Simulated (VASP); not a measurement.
Write the native input for VASP 6.6.1 that does the following.

- Task: single point
- Functional: PBE
- Potentials or basis: VASP PAW PBE potentials, release 64 (Sn_d, H)
- Cutoff: 520 eV
- k mesh: 14 × 14 × 10
- Occupations: gaussian, width 0.1 eV
- Spin: no spin polarisation
- Dipole correction: no
- Further INCAR settings: ALGO = Normal; EDIFF = 1e-07; NBANDS = 23

The structure of SnH lies in POSCAR:

```
SnH
1.0
    3.4914193639      0.0000000000      0.0000000000
    0.0000000000      3.4914193639      0.0000000000
    0.0000000000      0.0000000000      5.3313222912
Sn H
2 2
Direct
    0.0000000000      0.5000000000      0.2800994115
    0.5000000000      0.0000000000      0.7199005885
    0.0000000000      0.0000000000      0.0000000000
    0.5000000000      0.5000000000      0.0000000000
```

These files were run (other wordings do the same):

INCAR

```
SYSTEM = SnH
PREC = Accurate
ENCUT = 520
EDIFF = 1E-7
ISMEAR = 0
SIGMA = 0.1
LREAL = .FALSE.
LASPH = .TRUE.
NELM = 100
ALGO = Normal
ISIF = 2
LWAVE = .FALSE.
LCHARG = .TRUE.
GGA = PE
LELF = .TRUE.
LVHAR = .TRUE.
NBANDS = 23
```

KPOINTS

```
regular mesh
0
G
  14 14 10
  0 0 0
```

Potentials or basis: VASP PAW PBE potentials, release 64 (Sn_d, H).

The run is started by

```sh
$ cat potpaw_PBE.64/Sn_d/POTCAR potpaw_PBE.64/H/POTCAR > POTCAR
$ mpirun -np 1 vasp_std > vasp.out
```

It gave:

```
Pressure               : -0.1 GPa
Band gap on the k mesh : zero (bands 15 and 16 overlap by 5.17 eV)
```

Caveat: spin-orbit coupling is left out, which moves the levels of the heavy elements.

It took 2.3 min on 1 thread of AMD EPYC 9R45 96-Core Processor (Zen 5) (shared host), peak memory 0.34 GiB.
